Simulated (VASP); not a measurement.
# CrO2 (P4_2/mnm) in VASP: single point with PBE

Aim: the single point of CrO2 with PBE.

All numbers are computed with VASP 6.6.1; they aren't measurements. Logs are shortened: lines on timing, memory, paths and dates and some standing lists are left out, and cuts for length are marked.

## 1. The cell of the first run

Symmetry: P4_2/mnm, No. 136, tetragonal system. Conventional cell: a = 4.489 Å, b = 4.489 Å, c = 2.962 Å, α = 90.00°, β = 90.00°, γ = 90.00°. Within 2.5 Å of Cr (site symmetry mmm) lie 6 O at 1.91 to 1.95 Å. O (site symmetry m2m) has 3 Cr at 1.91 to 1.95 Å and 1 O at 2.53 Å within 2.6 Å.

## 2. Single point, PBE

File POSCAR:

```
CrO2
1.0
    4.4886110000      0.0000000000      0.0000000000
    0.0000000000      4.4886110000      0.0000000000
    0.0000000000      0.0000000000      2.9616100000
Cr O
2 4
Direct
    0.0000000000      0.0000000000      0.0000000000
    0.5000000000      0.5000000000      0.5000000000
    0.3010000000      0.3010000000      0.0000000000
    0.1990000000      0.8010000000      0.5000000000
    0.6990000000      0.6990000000      0.0000000000
    0.8010000000      0.1990000000      0.5000000000
```

File INCAR.step1:

```
SYSTEM = CrO2
ALGO     = Fast           ! electronic algorithm
EDIFF    = 1E-6           ! SCF threshold, eV
ENCUT    = 520            ! plane-wave cutoff, eV
GGA      = PE             ! functional
ISIF     = 2              ! what is computed and relaxed
ISMEAR   = -1             ! smearing method
LASPH    = .True.         ! aspherical terms in the spheres
LCHARG   = .True.         ! write CHGCAR
LMAXMIX  = 4              ! l up to which the mixer works
LREAL    = .False.        ! projectors in reciprocal space
LWAVE    = .False.        ! write WAVECAR
NBANDS   = 33             ! bands
NELM     = 100            ! most SCF steps
PREC     = Accurate       ! precision mode
SIGMA    = 0.1            ! smearing width, eV
```

File KPOINTS.step1:

```
k-points
0
Gamma
  8 8 11
  0 0 0
```

File INCAR.step2:

```
SYSTEM = CrO2
ALGO     = Fast           ! electronic algorithm
EDIFF    = 1E-6           ! SCF threshold, eV
ENCUT    = 520            ! plane-wave cutoff, eV
GGA      = PE             ! functional
ICHARG   = 11             ! starting density
ISIF     = 2              ! what is computed and relaxed
ISMEAR   = -5             ! smearing method
LASPH    = .True.         ! aspherical terms in the spheres
LCHARG   = .False.        ! write CHGCAR
LMAXMIX  = 4              ! l up to which the mixer works
LORBIT   = 11             ! projections on sites
LREAL    = .False.        ! projectors in reciprocal space
LWAVE    = .False.        ! write WAVECAR
NEDOS    = 1001           ! points of the DOS
NELM     = 100            ! most SCF steps
PREC     = Accurate       ! precision mode
SIGMA    = 0.1            ! smearing width, eV
```

File KPOINTS.step2:

```
k-points
0
Gamma
  12 12 17
  0 0 0
```

Potentials or basis: VASP PAW PBE potentials, release 64 (Cr_pv, O).

Launch:

```sh
> cat potpaw_PBE.64/Cr_pv/POTCAR potpaw_PBE.64/O/POTCAR > POTCAR
> cp INCAR.step1 INCAR
> cp KPOINTS.step1 KPOINTS
> mpirun -np 1 vasp_std > vasp.out
> cp INCAR.step2 INCAR
> cp KPOINTS.step2 KPOINTS
> mpirun -np 1 vasp_std > vasp.out
```

OUTCAR:

```text
SYSTEM = CrO2
   EDIFF = 1E-6
   ENCUT = 520
   GGA = PE
   ICHARG = 11
   ISIF = 2
   ISMEAR = -5
   LASPH = .True.
   LORBIT = 11
   LREAL = .False.
   NELM = 100
   PREC = Accurate

 ion  position               nearest neighbor table
   1  0.000  0.000  0.000-   3 1.91   5 1.91   4 1.95   6 1.95   4 1.95   6 1.95
   2  0.500  0.500  0.500-   4 1.91   6 1.91   5 1.95   3 1.95   3 1.95   5 1.95
   3  0.301  0.301  0.000-   1 1.91   2 1.95   2 1.95
   4  0.199  0.801  0.500-   2 1.91   1 1.95   1 1.95
   5  0.699  0.699  0.000-   1 1.91   2 1.95   2 1.95
   6  0.801  0.199  0.500-   2 1.91   1 1.95   1 1.95

  LATTYP: Found a simple tetragonal cell.
 ALAT       =     4.4886110000
 C/A-ratio  =     0.6598054498

  Lattice vectors:

 A1 = (   4.4886110000,   0.0000000000,   0.0000000000)
 A2 = (   0.0000000000,   4.4886110000,   0.0000000000)
 A3 = (   0.0000000000,   0.0000000000,   2.9616100000)

Analysis of symmetry for initial positions (statically):
=====================================================================
 Subroutine PRICEL returns:
 Original cell was already a primitive cell.

 Routine SETGRP: Setting up the symmetry group for a
 simple tetragonal supercell.

 Subroutine GETGRP returns: Found 16 space group operations
 (whereof  8 operations were pure point group operations)
 out of a pool of 16 trial point group operations.

The static configuration has the point symmetry D_2h.
 The point group associated with its full space group is D_4h.

Analysis of symmetry for dynamics (positions and initial velocities):
=====================================================================
 Subroutine PRICEL returns:
 Original cell was already a primitive cell.

 Routine SETGRP: Setting up the symmetry group for a
 simple tetragonal supercell.

 Subroutine GETGRP returns: Found 16 space group operations
 (whereof  8 operations were pure point group operations)
 out of a pool of 16 trial point group operations.

The dynamic configuration has the point symmetry D_2h.
 The point group associated with its full space group is D_4h.

 Subroutine INISYM returns: Found 16 space group operations
 (whereof  8 operations are pure point group operations),
 and found     1 'primitive' translations

----------------------------------------------------------------------------------------

                                     Primitive cell

  volume of cell :      59.6694

  direct lattice vectors                    reciprocal lattice vectors
     4.488611000  0.000000000  0.000000000     0.222786069  0.000000000  0.000000000
     0.000000000  4.488611000  0.000000000     0.000000000  0.222786069  0.000000000
     0.000000000  0.000000000  2.961610000     0.000000000  0.000000000  0.337654181

  length of vectors
     4.488611000  4.488611000  2.961610000     0.222786069  0.222786069  0.337654181

  position of ions in fractional coordinates (direct lattice)
     0.000000000  0.000000000  0.000000000
     0.500000000  0.500000000  0.500000000
     0.301000000  0.301000000  0.000000000
     0.199000000  0.801000000  0.500000000
     0.699000000  0.699000000  0.000000000
     0.801000000  0.199000000  0.500000000

  ion indices of the primitive-cell ions
   primitive index   ion index
                 1           1
                 2           2
                 3           3
                 4           4
                 5           5
                 6           6

----------------------------------------------------------------------------------------

 KPOINTS: k-points

Automatic generation of k-mesh.
 Grid dimensions read from file:
 generate k-points for:   12   12   17

 Generating k-lattice:

  Cartesian coordinates                     Fractional coordinates (reciprocal lattice)
     0.018565506  0.000000000  0.000000000     0.083333333  0.000000000  0.000000000
     0.000000000  0.018565506  0.000000000     0.000000000  0.083333333  0.000000000
     0.000000000  0.000000000  0.019862011     0.000000000  0.000000000  0.058823529

  Length of vectors
     0.018565506  0.018565506  0.019862011

  Shift w.r.t. Gamma in fractional coordinates (k-lattice)
     0.000000000  0.000000000  0.000000000

 TETIRR: Found   3678 inequivalent tetrahedra from    14688

 Subroutine IBZKPT returns following result:
 ===========================================

 Found    252 irreducible k-points:

 Following reciprocal coordinates:
            Coordinates               Weight
  0.000000  0.000000  0.000000      1.000000
  0.083333  0.000000  0.000000      4.000000
  0.166667  0.000000  0.000000      4.000000
  0.250000  0.000000  0.000000      4.000000
  0.333333  0.000000  0.000000      4.000000
  0.416667  0.000000  0.000000      4.000000
[... 16 lines left out ...]
  0.333333  0.333333  0.000000      4.000000
  0.416667  0.333333  0.000000      8.000000
 [... further k-points ...]
   k-points           NKPTS =    252   k-points in BZ     NKDIM =    252   number of bands    NBANDS=     28
   number of dos      NEDOS =   1001   number of ions     NIONS =      6
   total plane-waves  NPLWV =  31104
   dimension x,y,z NGX =    36 NGY =   36 NGZ =   24
   dimension x,y,z NGXF=    72 NGYF=   72 NGZF=   48
   ions per type =               2   4
   NGX,Y,Z   is equivalent  to a cutoff of  13.33, 13.33, 13.47 a.u.
   NGXF,Y,Z  is equivalent  to a cutoff of  26.67, 26.67, 26.94 a.u.
 SYSTEM =  CrO2
   PREC   = accura    normal or accurate (medium, high low for compatibility)
   ISTART =      0    job   : 0-new  1-cont  2-samecut
   ICHARG =     11    charge: 1-file 2-atom 10-const
   ISPIN  =      1    spin polarized calculation?
   LNONCOLLINEAR =      F non collinear calculations
   LSORBIT =      F    spin-orbit coupling
   LASPH  =      T    aspherical Exc in radial PAW
   ENCUT  =  520.0 eV  38.22 Ry    6.18 a.u.   8.35  8.35  5.51*2*pi/ulx,y,z
   NELM   =    100;   NELMIN=  2; NELMDL=  0     # of ELM steps
   EDIFF  = 0.1E-05   stopping-criterion for ELM
   LREAL  =      F    real-space projection
   EDIFFG = 0.1E-04   stopping-criterion for IOM
   NSW    =      0    number of steps for IOM
   IBRION =     -1    ionic relax: 0-MD 1-quasi-New 2-CG
   NFREE  =      0    steps in history (QN), initial steepest desc. (CG)
   ISIF   =      2    stress and relaxation
   ISYM   =      2    0-nonsym 1-usesym 2-fastsym
   POTIM  = 0.5000    time-step for ionic-motion
   TEBEG  =    0.0;   TEEND  =   0.0 temperature during run
   PSTRESS=    0.0 pullay stress
   NELECT =      48.0000    total number of electrons
   NUPDOWN=      -1.0000    fix difference up-down
   EMIN   =  10.00;   EMAX   =-10.00  energy-range for DOS
   EFERMI =   0.00;   METHOD = LEGACY
   ISMEAR =    -5;   SIGMA  =   0.10  broadening in eV -4-tet -1-fermi 0-gaus
   EFERMI_NEDOS =   21; number of points for ismear=-14 and -15
   IALGO  =     68    algorithm
   IMIX   =      4    mixing-type and parameters
     AMIX     =   0.40;   BMIX     =  1.00
     AMIX_MAG =   1.60;   BMIX_MAG =  1.00
  volume/ion in A,a.u.               =       9.94        67.11
  Fermi-wavevector in a.u.,A,eV,Ry     =   1.522549  2.877201 31.540424  2.318156
  Thomas-Fermi vector in A             =   2.631113
   LORBIT       =     11    0 simple, 1 ext, 2 COOP (PROOUT), +10 PAW based schemes
   GGA     = PE    functional components
   LHFCALC =     F    Hartree Fock is set to
   AEXX    =    0.0000 exact exchange contribution
   IVDW    =     0    specifies the selected vdW correction
   LEPSILON=     F    determine dielectric tensor
   LRPA    =     F    only Hartree local field effects (RPA)
 non-spin polarized calculation
 RMM-DIIS sequential band-by-band and
 Fermi weights with tetrahedron method with Bloechl corrections
  energy-cutoff  :      520.00
  volume of cell :       59.67
 maximum number of plane-waves:      1635
 NGX is ok and might be reduce to    36

 number of electron      48.0000006 magnetization

 Free energy of the ion-electron system (eV)
  ---------------------------------------------------
  ext. energy  EPLUGINS =         0.00000000
  ---------------------------------------------------
  free energy    TOTEN  =       -48.93843504 eV

  energy without entropy =      -48.93843504  energy(sigma->0) =      -48.93843504

 E-fermi :   5.3584     XC(G=0): -11.6906

 val. band max:        5.3795311462   @ k =   0.5000   0.3333   0.2941
 cond. band min:       5.3195583270   @ k =   0.5000   0.2500   0.0000
 fundamental gap:     -0.0599728193
 Fermi energy:         5.3583714379

 k-point     1 :       0.0000    0.0000    0.0000
  band No.  band energies     occupation
      1     -38.7738      2.00000
      2     -38.7738      2.00000
      3     -38.7629      2.00000
      4     -38.7506      2.00000
      5     -38.7034      2.00000
      6     -38.7034      2.00000
[... 20 lines left out ...]
     27       4.9870      2.00000
     28       6.8030      0.00000

 k-point     2 :       0.0833    0.0000    0.0000
  band No.  band energies     occupation
      1     -38.7734      2.00000
      2     -38.7734      2.00000
      3     -38.7627      2.00000
      4     -38.7508      2.00000
      5     -38.7039      2.00000
      6     -38.7039      2.00000
[... 20 lines left out ...]
     27       5.0560      2.03626
     28       6.8682      0.00000

 k-point     3 :       0.1667    0.0000    0.0000
  band No.  band energies     occupation
      1     -38.7722      2.00000
      2     -38.7721      2.00000
      3     -38.7621      2.00000
      4     -38.7514      2.00000
      5     -38.7053      2.00000
      6     -38.7052      2.00000
[... 20 lines left out ...]
     27       5.2389      1.88941
     28       6.8868      0.00000

 k-point     4 :       0.2500    0.0000    0.0000
  band No.  band energies     occupation
      1     -38.7705      2.00000
      2     -38.7703      2.00000
      3     -38.7611      2.00000
      4     -38.7524      2.00000
      5     -38.7072      2.00000
      6     -38.7071      2.00000
[... 578 lines left out ...]
     27       6.3748      0.00000
     28       6.3748      0.00000

 k-point    23 :       0.3333    0.3333    0.0000
  band No.  band energies     occupation
      1     -38.7757      2.00000
      2     -38.7698      2.00000
      3     -38.7582      2.00000
      4     -38.7552      2.00000
      5     -38.7084      2.00000
      6     -38.7023      2.00000
[... 20 lines left out ...]
     27       6.2130      0.00000
     28       6.5943      0.00000

 k-point    24 :       0.4167    0.3333    0.0000
  band No.  band energies     occupation
      1     -38.7755      2.00000
      2     -38.7721      2.00000
      3     -38.7575      2.00000
      4     -38.7559      2.00000
      5     -38.7061      2.00000
      6     -38.7027      2.00000
[... 20 lines left out ...]
     27       6.3503      0.00000
     28       6.5437      0.00000

 [... further k-points ...]

------------------------ aborting loop because EDIFF is reached ----------------------------------------

  FORCE on cell =-STRESS in cart. coord.  units (eV):
  Direction    XX          YY          ZZ          XY          YZ          ZX
  --------------------------------------------------------------------------------------
  -------------------------------------------------------------------------------------
  Total       -3.9175404     -3.9175404    -10.7127927     -0.0000000      0.0000000      0.0000000
  in kB     -105.1894690   -105.1894690   -287.6480788     -0.0000000      0.0000000      0.0000000
  external PRESSURE =    -166.0090056 kB  Pullay stress =       0.0000000 kB

 VOLUME and BASIS-vectors are now :
 -----------------------------------------------------------------------------
  energy-cutoff  :      520.00
  volume of cell :       59.67
      direct lattice vectors                 reciprocal lattice vectors
     4.488611000  0.000000000  0.000000000     0.222786069  0.000000000  0.000000000
     0.000000000  4.488611000  0.000000000     0.000000000  0.222786069  0.000000000
     0.000000000  0.000000000  2.961610000     0.000000000  0.000000000  0.337654181

 POSITION                                       TOTAL-FORCE (eV/Angst)
 -----------------------------------------------------------------------------------
      0.00000      0.00000      0.00000        -0.000000      0.000000      0.000000
      2.24431      2.24431      1.48080        -0.000000      0.000000      0.000000
      1.35107      1.35107      0.00000        -0.155807     -0.155807      0.000000
      0.89323      3.59538      1.48080         0.155807     -0.155807      0.000000
      3.13754      3.13754      0.00000         0.155807      0.155807     -0.000000
      3.59538      0.89323      1.48080        -0.155807      0.155807     -0.000000
 -----------------------------------------------------------------------------------
    total drift:                                0.000000      0.000000      0.000000

  FREE ENERGIE OF THE ION-ELECTRON SYSTEM (eV)
  ---------------------------------------------------
  free  energy   TOTEN  =       -48.9384350386 eV

  energy  without entropy=      -48.9384350386  energy(sigma->0) =      -48.93843504

 total charge

# of ion       s       p       d       tot
------------------------------------------
    1        0.347   6.411   3.999  10.757
    2        0.347   6.411   3.999  10.757
    3        1.572   3.419   0.000   4.991
    4        1.572   3.419   0.000   4.991
    5        1.572   3.419   0.000   4.991
    6        1.572   3.419   0.000   4.991
--------------------------------------------------
tot          6.981  26.498   7.998  41.477
```

It took 3.9 min on 1 thread of Intel Xeon 6975P-C (Granite Rapids), shared host; peak memory 0.42 GiB.

What came out:

```yaml
Valence_electrons_inside_the_program's_atomic_spheres: Cr 10.76; O 4.99
```

Levels at points of the mesh, in eV from the Fermi level:
```
           k point  band 21  band 22  band 23  band 24  band 25  band 26  band 27  band 28
(0.00, 0.00, 0.00)    -1.59    -1.11    -0.72    -0.49    -0.38    -0.37    -0.37     1.44
(0.50, 0.00, 0.00)    -1.88    -1.88    -0.12    -0.12     0.26     0.26     0.80     0.80
(0.50, 0.50, 0.00)    -2.45    -2.45    -0.69    -0.69    -0.35    -0.35     1.18     1.18
```

Caveat: the run has no spin polarisation; semilocal functionals often make such compounds metallic where correlation or magnetic order opens a gap, which also shifts bond lengths; tetrahedron occupations give inexact forces and stress in metals.
